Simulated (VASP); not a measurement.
# BaCuC2O6 (R32) in VASP: further runs

Runs on BaCuC2O6. Level: r2SCAN+U. Tasks: single point.

Program: VASP 6.6.1. These are calculated values, not measurements. Logs are shortened: lines on timing, memory, paths and dates and some standing lists are left out, and cuts for length are marked.

**1. The cell of the first run**

The structure is trigonal, space group R32 (No. 155). Conventional cell: a = 4.952 Å, b = 4.952 Å, c = 16.552 Å, α = 90.00°, β = 90.00°, γ = 120.00°. Within 3.5 Å of Ba (site symmetry 32) lie 12 O at 2.68 to 3.14 Å and 6 C at 3.23 Å. Cu (site symmetry 32) has 6 O at 2.07 Å within 2.7 Å. C (site symmetry 3) has 3 O at 1.26 Å within 1.7 Å. O (site symmetry 1) has 1 C at 1.26 Å within 1.7 Å.

**2. Single point, r2SCAN+U**

POSCAR

```
BaCuC2O6
1.0
    4.9518503700      0.0000000000      0.0000000000
   -2.4759246900      4.2884289000      0.0000000000
   -2.4759246900      1.4294726500      5.5174098500
Ba Cu C O
1 1 2 6
Direct
    0.0000000000      0.0000000000      0.0000000000
    0.5000000000      0.5000000000      0.5000000000
    0.2420000000      0.7580000000      0.7260000000
    0.7580000000      0.2420000000      0.2740000000
    0.4410000000      0.6690000000      0.7260000000
    0.3310000000      0.0460000000      0.7260000000
    0.9540000000      0.5590000000      0.7260000000
    0.6690000000      0.4410000000      0.2740000000
    0.0460000000      0.3310000000      0.2740000000
    0.5590000000      0.9540000000      0.2740000000
```

INCAR.step1

```
SYSTEM = BaCuC2O6
PREC = Accurate
ENCUT = 520
ISMEAR = -1
SIGMA = 0.1
LREAL = .False.
LASPH = .True.
NELM = 150
LMAXMIX = 4
LDAU = .True.
LDAUTYPE = 2
LDAUL = -1 2 -1 -1
LDAUU = 0 6.21 0 0
LDAUJ = 0 0 0 0
NBANDS = 44
GGA = PE
ALGO = Normal
EDIFF = 1E-4
LWAVE = .True.
LCHARG = .False.
```

INCAR.step2

```
SYSTEM = BaCuC2O6
PREC = Accurate
ENCUT = 520
EDIFF = 1E-6
ISMEAR = -1
SIGMA = 0.1
LREAL = .False.
LASPH = .True.
NELM = 150
ALGO = Normal
ISIF = 2
LWAVE = .False.
LCHARG = .True.
LMAXMIX = 4
LDAU = .True.
LDAUTYPE = 2
LDAUL = -1 2 -1 -1
LDAUU = 0 6.21 0 0
LDAUJ = 0 0 0 0
LDAUPRINT = 1
METAGGA = R2SCAN
LMIXTAU = .True.
LELF = .True.
LVHAR = .True.
NBANDS = 44
ISTART = 1
```

KPOINTS

```
regular mesh
0
Gamma
  4 4 4
  0 0 0
```

Potentials or basis: VASP PAW PBE potentials, release 64 (Ba_sv, Cu, C, O).

Started as:

```sh
> cat potpaw_PBE.64/Ba_sv/POTCAR potpaw_PBE.64/Cu/POTCAR potpaw_PBE.64/C/POTCAR potpaw_PBE.64/O/POTCAR > POTCAR
> cp INCAR.step1 INCAR
> mpirun -np 1 vasp_std > vasp.out
> cp INCAR.step2 INCAR
> mpirun -np 1 vasp_std > vasp.out
```

OUTCAR:

```text
SYSTEM = BaCuC2O6
   PREC = Accurate
   ENCUT = 520
   EDIFF = 1E-6
   ISMEAR = -1
   LREAL = .False.
   LASPH = .True.
   NELM = 150
   ISIF = 2
   METAGGA = R2SCAN
   ISTART = 1

 ion  position               nearest neighbor table
   1  0.000  0.000  0.000-   9 2.68   5 2.68   6 2.68  10 2.68   7 2.68   8 2.68   7 3.14   8 3.14
                            10 3.14   6 3.14   9 3.14   5 3.14   3 3.23   4 3.23   4 3.23   3 3.23
   2  0.500  0.500  0.500-   5 2.07   8 2.07   9 2.07   7 2.07  10 2.07   6 2.07
   3  0.242  0.758  0.726-   5 1.26   6 1.26   7 1.26   1 3.23   1 3.23   1 3.23
   4  0.758  0.242  0.274-   8 1.26   9 1.26  10 1.26   1 3.23   1 3.23   1 3.23
   5  0.441  0.669  0.726-   3 1.26   2 2.07   1 2.68   1 3.14
   6  0.331  0.046  0.726-   3 1.26   2 2.07   1 2.68   1 3.14
   7  0.954  0.559  0.726-   3 1.26   2 2.07   1 2.68   1 3.14
   8  0.669  0.441  0.274-   4 1.26   2 2.07   1 2.68   1 3.14
   9  0.046  0.331  0.274-   4 1.26   2 2.07   1 2.68   1 3.14
  10  0.559  0.954  0.274-   4 1.26   2 2.07   1 2.68   1 3.14

  LATTYP: Found a trigonal (rhomboedric) cell.
 ALAT       =     6.2141299860
 COS(alpha) =     0.6824995164

  Lattice vectors:

 A1 = (   2.4759256800,   1.4294726500,   5.5174098500)
 A2 = (  -2.4759246900,   1.4294726500,   5.5174098500)
 A3 = (   0.0000000000,  -2.8589562500,   5.5174098500)

Analysis of symmetry for initial positions (statically):
=====================================================================
 Subroutine PRICEL returns:
 Original cell was already a primitive cell.

 Routine SETGRP: Setting up the symmetry group for a
 trigonal (rhombohedral) supercell.

 Subroutine GETGRP returns: Found  6 space group operations
 (whereof  6 operations were pure point group operations)
 out of a pool of 12 trial point group operations.

The static configuration has the point symmetry D_3 .

Analysis of symmetry for dynamics (positions and initial velocities):
=====================================================================
 Subroutine PRICEL returns:
 Original cell was already a primitive cell.

 Routine SETGRP: Setting up the symmetry group for a
 trigonal (rhombohedral) supercell.

 Subroutine GETGRP returns: Found  6 space group operations
 (whereof  6 operations were pure point group operations)
 out of a pool of 12 trial point group operations.

The dynamic configuration has the point symmetry D_3 .

 Subroutine INISYM returns: Found  6 space group operations
 (whereof  6 operations are pure point group operations),
 and found     1 'primitive' translations

----------------------------------------------------------------------------------------

                                     Primitive cell

  volume of cell :     117.1658

  direct lattice vectors                    reciprocal lattice vectors
     4.951850370  0.000000000  0.000000000     0.201944713  0.116592792  0.060414887
    -2.475924690  4.288428900  0.000000000     0.000000000  0.233185631 -0.060414668
    -2.475924690  1.429472650  5.517409850     0.000000000  0.000000000  0.181244466

  length of vectors
     4.951850370  4.951850715  6.214129592     0.240884837  0.240884766  0.181244466

  position of ions in fractional coordinates (direct lattice)
     0.000000000  0.000000000  0.000000000
     0.500000000  0.500000000  0.500000000
     0.242000000  0.758000000  0.726000000
     0.758000000  0.242000000  0.274000000
     0.441000000  0.669000000  0.726000000
     0.331000000  0.046000000  0.726000000
     0.954000000  0.559000000  0.726000000
     0.669000000  0.441000000  0.274000000
     0.046000000  0.331000000  0.274000000
     0.559000000  0.954000000  0.274000000

  ion indices of the primitive-cell ions
   primitive index   ion index
                 1           1
                 2           2
                 3           3
                 4           4
                 5           5
                 6           6
                 7           7
                 8           8
                 9           9
                10          10

[... 34 lines left out ...]
  0.500000  0.500000  0.000000      3.000000
  0.000000  0.000000  0.250000      2.000000
  0.250000  0.000000  0.250000      6.000000
  0.500000  0.000000  0.250000      6.000000
  0.250000  0.500000  0.250000      6.000000
  0.250000 -0.250000  0.250000      6.000000
  0.000000  0.000000  0.500000      1.000000
   k-points           NKPTS =     13   k-points in BZ     NKDIM =     13   number of bands    NBANDS=     44
   number of dos      NEDOS =    301   number of ions     NIONS =     10
   total plane-waves  NPLWV =  76800
   dimension x,y,z NGX =    40 NGY =   40 NGZ =   48
   dimension x,y,z NGXF=    80 NGYF=   80 NGZF=   96
   ions per type =               1   1   2   6
   NGX,Y,Z   is equivalent  to a cutoff of  13.43, 13.43, 12.84 a.u.
   NGXF,Y,Z  is equivalent  to a cutoff of  26.86, 26.86, 25.68 a.u.
 SYSTEM =  BaCuC2O6
[... 49 lines left out ...]
   NGX = 19   NGY = 19   NGZ = 23

atom =   2  type =  2  l = 2

 onsite density matrix

spin component  1

  0.9359  0.0000 -0.0000 -0.0482 -0.0000
  0.0000  0.9136 -0.0000  0.0000 -0.0482
 -0.0000 -0.0000  0.9724  0.0000  0.0000
 -0.0482  0.0000  0.0000  0.9136  0.0000
 -0.0000 -0.0482  0.0000  0.0000  0.9359

spin component  2

  0.9359  0.0000 -0.0000 -0.0482 -0.0000
  0.0000  0.9136 -0.0000  0.0000 -0.0482
 -0.0000 -0.0000  0.9724  0.0000  0.0000
 -0.0482  0.0000  0.0000  0.9136  0.0000
 -0.0000 -0.0482  0.0000  0.0000  0.9359

 occupancies and eigenvectors

  o =  0.8753  v =  0.6200 -0.0673  0.0000  0.7799 -0.0535  0.0000  0.0000  0.0000  0.0000  0.0000      0.0000  0.0000  0.0000  0.0000  0.0000  0.0000  0.0000  0.0000  0.0000  0.0000
  o =  0.8753  v =  0.0000  0.0000  0.0000  0.0000  0.0000  0.6200 -0.0673  0.0000  0.7799 -0.0535      0.0000  0.0000  0.0000  0.0000  0.0000  0.0000  0.0000  0.0000  0.0000  0.0000
  o =  0.8753  v = -0.0535 -0.7799 -0.0000 -0.0673 -0.6200  0.0000  0.0000  0.0000  0.0000  0.0000      0.0000  0.0000  0.0000  0.0000  0.0000  0.0000  0.0000  0.0000  0.0000  0.0000
  o =  0.8753  v =  0.0000  0.0000  0.0000  0.0000  0.0000 -0.0535 -0.7799 -0.0000 -0.0673 -0.6200      0.0000  0.0000  0.0000  0.0000  0.0000  0.0000  0.0000  0.0000  0.0000  0.0000
  o =  0.9724  v =  0.0000  0.0000  0.0000  0.0000  0.0000  0.0001  0.0001  1.0000 -0.0000 -0.0002      0.0000  0.0000  0.0000  0.0000  0.0000  0.0000  0.0000  0.0000  0.0000  0.0000
  o =  0.9724  v =  0.0001  0.0001  1.0000 -0.0000 -0.0002  0.0000  0.0000  0.0000  0.0000  0.0000      0.0000  0.0000  0.0000  0.0000  0.0000  0.0000  0.0000  0.0000  0.0000  0.0000
  o =  0.9743  v =  0.0000  0.0000  0.0000  0.0000  0.0000  0.0091 -0.6223  0.0002 -0.0073  0.7827      0.0000  0.0000  0.0000  0.0000  0.0000  0.0000  0.0000  0.0000  0.0000  0.0000
  o =  0.9743  v =  0.0091 -0.6223  0.0002 -0.0073  0.7827  0.0000  0.0000  0.0000  0.0000  0.0000      0.0000  0.0000  0.0000  0.0000  0.0000  0.0000  0.0000  0.0000  0.0000  0.0000
  o =  0.9743  v =  0.7827  0.0073 -0.0001 -0.6223 -0.0091  0.0000  0.0000  0.0000  0.0000  0.0000      0.0000  0.0000  0.0000  0.0000  0.0000  0.0000  0.0000  0.0000  0.0000  0.0000
  o =  0.9743  v =  0.0000  0.0000  0.0000  0.0000  0.0000  0.7827  0.0073 -0.0001 -0.6223 -0.0091      0.0000  0.0000  0.0000  0.0000  0.0000  0.0000  0.0000  0.0000  0.0000  0.0000

 number of electron      65.0000010 magnetization

 Free energy of the ion-electron system (eV)
  ---------------------------------------------------
  ext. energy  EPLUGINS =         0.00000000
  ---------------------------------------------------
  free energy    TOTEN  =      -107.40676721 eV

  energy without entropy =     -107.20338960  energy(sigma->0) =     -107.30507840

 E-fermi :   1.8362     XC(G=0): -10.8287

 val. band max:        1.8332645498   @ k =  -0.2500   0.2500  -0.0000
 cond. band min:       1.8516087511   @ k =   0.2500  -0.2500   0.2500
 fundamental gap:      0.0183442012
 Fermi energy:         1.8361596611

 k-point     1 :       0.0000    0.0000    0.0000
  band No.  band energies     occupation
      1     -24.2225      2.00000
      2     -22.0594      2.00000
      3     -22.0211      2.00000
      4     -18.6546      2.00000
      5     -18.6546      2.00000
      6     -18.5456      2.00000
[... 600 lines left out ...]
     43      13.0052      0.00000
     44      14.1876      0.00000

------------------------ aborting loop because EDIFF is reached ----------------------------------------

  FORCE on cell =-STRESS in cart. coord.  units (eV):
  Direction    XX          YY          ZZ          XY          YZ          ZX
  --------------------------------------------------------------------------------------
  -------------------------------------------------------------------------------------
  Total        9.3829354      9.3829384      3.2412915      0.0000011     -0.0000021      0.0000002
  in kB      128.3064053    128.3064462     44.3228525      0.0000148     -0.0000293      0.0000027
  external PRESSURE =     100.3119013 kB  Pullay stress =       0.0000000 kB

 VOLUME and BASIS-vectors are now :
 -----------------------------------------------------------------------------
  energy-cutoff  :      520.00
  volume of cell :      117.17
      direct lattice vectors                 reciprocal lattice vectors
     4.951850370  0.000000000  0.000000000     0.201944713  0.116592792  0.060414887
    -2.475924690  4.288428900  0.000000000     0.000000000  0.233185631 -0.060414668
    -2.475924690  1.429472650  5.517409850     0.000000000  0.000000000  0.181244466

 POSITION                                       TOTAL-FORCE (eV/Angst)
 -----------------------------------------------------------------------------------
      0.00000      0.00000      0.00000         0.000000     -0.000000     -0.000000
      0.00000      2.85895      2.75870         0.000000     -0.000000     -0.000000
     -2.47592      4.28843      4.00564        -0.000000      0.000001     -1.212097
      2.47593      1.42948      1.51177         0.000000     -0.000001      1.212097
     -1.27015      3.90676      4.00564         1.526636     -0.732577      0.321736
     -0.27235      1.23506      4.00564        -0.128888      1.688394      0.321736
      1.54250      3.43503      4.00564        -1.397748     -0.955818      0.321736
      1.54250      2.28287      1.51177        -1.397748      0.955818     -0.321736
     -1.27015      1.81115      1.51177         1.526637      0.732577     -0.321736
     -0.27235      4.48284      1.51177        -0.128889     -1.688394     -0.321736
 -----------------------------------------------------------------------------------
    total drift:                               -0.000053     -0.000120      0.000000

  FREE ENERGIE OF THE ION-ELECTRON SYSTEM (eV)
  ---------------------------------------------------
  free  energy   TOTEN  =      -107.4067672055 eV

  energy  without entropy=     -107.2033896034  energy(sigma->0) =     -107.30507840
```

Wall time 2.5 min (1 thread of Intel Xeon 6975P-C (Granite Rapids), shared host); peak memory 0.33 GiB.

What came out:

```
Free energy            : -107.4068 eV
Pressure               : 10.0 GPa
Largest force          : 1.724 eV/Å
Band gap on the k mesh : zero (an odd number of electrons rules out a gap without spin polarisation)
```

Forces on the atoms (eV/Å):
```
Ba   0.000  0.000  0.000
Cu   0.000  0.000  0.000
C    0.000  0.000 -1.212
C    0.000  0.000  1.212
O    1.527 -0.733  0.322
O   -0.129  1.688  0.322
O   -1.398 -0.956  0.322
O   -1.398  0.956 -0.322
O    1.527  0.733 -0.322
O   -0.129 -1.688 -0.322
```

Eigenvalues of the final occupation matrices:
```
    site  spin  trace               eigenvalues
site 2 d     1   4.67  0.88 0.88 0.97 0.97 0.97
site 2 d     2   4.67  0.88 0.88 0.97 0.97 0.97
```

Caveat: the k points lie up to 0.38 Å⁻¹ apart, too coarse for converged energies and pressures of a metal; the PAW data sets were made with another functional, which shifts forces and pressure a little; spin-orbit coupling is left out, which moves the levels of the heavy elements; an odd number of electrons without spin polarisation forces a metal; a magnetic or distorted state may lie lower; U without spin polarisation on a metal has little footing.

**3. Single point, r2SCAN+U**

POSCAR is that of step 2.

INCAR.step1

```
ALGO = Normal
EDIFF = 1E-4
ENCUT = 520
GGA = PE
ISMEAR = 1
LASPH = True
LCHARG = False
LDAU = True
LDAUJ = 0 0 0 0
LDAUL = -1 2 -1 -1
LDAUTYPE = 2
LDAUU = 0 6.21 0 0
LMAXMIX = 4
LREAL = False
LWAVE = True
NBANDS = 44
NELM = 150
PREC = Accurate
SIGMA = 0.025
```

INCAR.step2

```
ALGO = Normal
EDIFF = 1E-6
ENCUT = 520
ISIF = 2
ISMEAR = 1
ISTART = 1
LASPH = True
LCHARG = False
LDAU = True
LDAUJ = 0 0 0 0
LDAUL = -1 2 -1 -1
LDAUPRINT = 1
LDAUTYPE = 2
LDAUU = 0 6.21 0 0
LMAXMIX = 4
LMIXTAU = True
LREAL = False
LWAVE = False
METAGGA = R2SCAN
NBANDS = 44
NELM = 150
PREC = Accurate
SIGMA = 0.025
```

KPOINTS

```
k-points
0
Gamma
  4 4 4
```

Potentials or basis: VASP PAW PBE potentials, release 64 (Ba_sv, Cu, C, O).

Started as:

```sh
> cat potpaw_PBE.64/Ba_sv/POTCAR potpaw_PBE.64/Cu/POTCAR potpaw_PBE.64/C/POTCAR potpaw_PBE.64/O/POTCAR > POTCAR
> cp INCAR.step1 INCAR
> mpirun -np 1 vasp_std > vasp.out
> cp INCAR.step2 INCAR
> mpirun -np 1 vasp_std > vasp.out
```

Wall time 2.7 min (1 thread of Intel Xeon 6975P-C (Granite Rapids), shared host); peak memory 0.33 GiB.

It converged, with:

```
Free energy            : -107.2699 eV
Pressure               : 9.8 GPa
Largest force          : 1.814 eV/Å
Band gap on the k mesh : zero (an odd number of electrons rules out a gap without spin polarisation)
```

Forces on the atoms (eV/Å):
```
Ba   0.000  0.000  0.000
Cu   0.000  0.000  0.000
C    0.000  0.000 -1.278
C    0.000  0.000  1.278
O    1.584 -0.816  0.336
O   -0.085  1.780  0.336
O   -1.499 -0.964  0.336
O   -1.499  0.964 -0.336
O    1.584  0.816 -0.336
O   -0.085 -1.780 -0.336
```

Stress tensor (GPa, compression positive):
```
12.70  0.00  0.00
 0.00 12.70  0.00
 0.00  0.00  4.14
```

Levels at points of the mesh, in eV from the Fermi level:
```csv
k point,band 29,band 30,band 31,band 32,band 33,band 34,band 35,band 36,band 37,band 38
"(0.00, 0.00, 0.00)",-1.61,-0.75,-0.30,-0.07,-0.07,5.23,5.89,6.04,7.08,8.25
"(0.50, 0.00, 0.00)",-1.60,-1.47,-0.62,-0.20,-0.01,5.94,6.51,6.62,7.78,8.47
"(0.50, 0.50, 0.00)",-1.63,-1.58,-0.68,-0.15,0.13,6.01,6.22,7.00,7.89,8.27
"(0.00, 0.00, 0.50)",-1.40,-0.59,-0.50,0.00,0.00,4.66,5.21,7.56,8.00,8.00
```

Eigenvalues of the final occupation matrices:
```
    site  spin  trace               eigenvalues
site 2 d     1   4.67  0.87 0.87 0.97 0.98 0.98
site 2 d     2   4.67  0.87 0.87 0.97 0.98 0.98
```

Caveat: the k points lie up to 0.38 Å⁻¹ apart, too coarse for converged energies and pressures of a metal; the PAW data sets were made with another functional, which shifts forces and pressure a little; spin-orbit coupling is left out, which moves the levels of the heavy elements; an odd number of electrons without spin polarisation forces a metal; a magnetic or distorted state may lie lower; U without spin polarisation on a metal has little footing.

**4. Single point, r2SCAN+U**

POSCAR is that of step 3.

INCAR.step1

```
PREC = Accurate ; ENCUT = 520
ISMEAR = -1 ; SIGMA = 0.1
LREAL = False ; LASPH = True
NELM = 150 ; LMAXMIX = 4
LDAU = True ; LDAUTYPE = 2
LDAUL = -1 2 -1 -1 ; LDAUU = 0 6 0 0
LDAUJ = 0 0 0 0 ; NELECT = 66.0
NBANDS = 44 ; GGA = PE
ALGO = Normal ; EDIFF = 1E-4
LWAVE = True ; LCHARG = False
```

INCAR.step2

```
PREC = Accurate ; ENCUT = 520
EDIFF = 1E-7 ; ISMEAR = -1
SIGMA = 0.1 ; LREAL = False
LASPH = True ; NELM = 150
ALGO = Normal ; ISIF = 2
LWAVE = False ; LCHARG = False
LMAXMIX = 4 ; LDAU = True
LDAUTYPE = 2 ; LDAUL = -1 2 -1 -1
LDAUU = 0 6 0 0 ; LDAUJ = 0 0 0 0
LDAUPRINT = 1 ; METAGGA = R2SCAN
LMIXTAU = True ; NELECT = 66.0
NBANDS = 44 ; ISTART = 1
```

KPOINTS

```
regular mesh
0
Gamma
  4 4 4
```

Started as:

```sh
> cat potpaw_PBE.64/Ba_sv/POTCAR potpaw_PBE.64/Cu/POTCAR potpaw_PBE.64/C/POTCAR potpaw_PBE.64/O/POTCAR > POTCAR
> cp INCAR.step1 INCAR
> mpirun -np 1 vasp_std > vasp.out
> cp INCAR.step2 INCAR
> mpirun -np 1 vasp_std > vasp.out
```

Run time: 2.7 min. Hardware: 1 thread of Intel Xeon 6975P-C (Granite Rapids), shared host; peak memory 0.33 GiB.

It converged, with:

| Property | Result |
| --- | --- |
| Free energy | -104.7604 eV |
| Largest force | 1.512 eV/Å |

Forces in eV/Å, atoms in the order of the input:
```
Ba   0.000  0.000  0.000
Cu   0.000  0.000  0.000
C    0.000  0.000 -0.410
C    0.000  0.000  0.410
O    1.253 -0.392  0.751
O   -0.287  1.281  0.751
O   -0.966 -0.889  0.751
O   -0.966  0.889 -0.751
O    1.253  0.392 -0.751
O   -0.287 -1.281 -0.751
```

Levels at points of the mesh, in eV from the Fermi level:
```
           k point  band 30  band 31  band 32  band 33  band 34  band 35  band 36  band 37
(0.00, 0.00, 0.00)    -2.77    -2.77    -1.69    -1.69     1.95     2.23     2.36     3.11
(0.50, 0.00, 0.00)    -2.61    -2.61    -2.13    -1.68     2.39     2.71     3.03     3.78
(0.50, 0.50, 0.00)    -2.67    -2.61    -2.14    -1.62     2.28     2.74     3.21     4.01
(0.00, 0.00, 0.50)    -2.77    -2.77    -1.67    -1.67     1.34     1.38     3.98     4.00
```

Eigenvalues of the final occupation matrices:
```csv
site,spin,trace,eigenvalues
site 2 d,1,4.86,0.96 0.96 0.96 0.99 0.99
site 2 d,2,4.86,0.96 0.96 0.96 0.99 0.99
```

Caveat: the cell carries a net charge on a neutralising background, which shifts energy and pressure; the cell is charged against a uniform background, so pressure and absolute levels hang on convention; the PAW data sets were made with another functional, which shifts forces and pressure a little; spin-orbit coupling is left out, which moves the levels of the heavy elements.
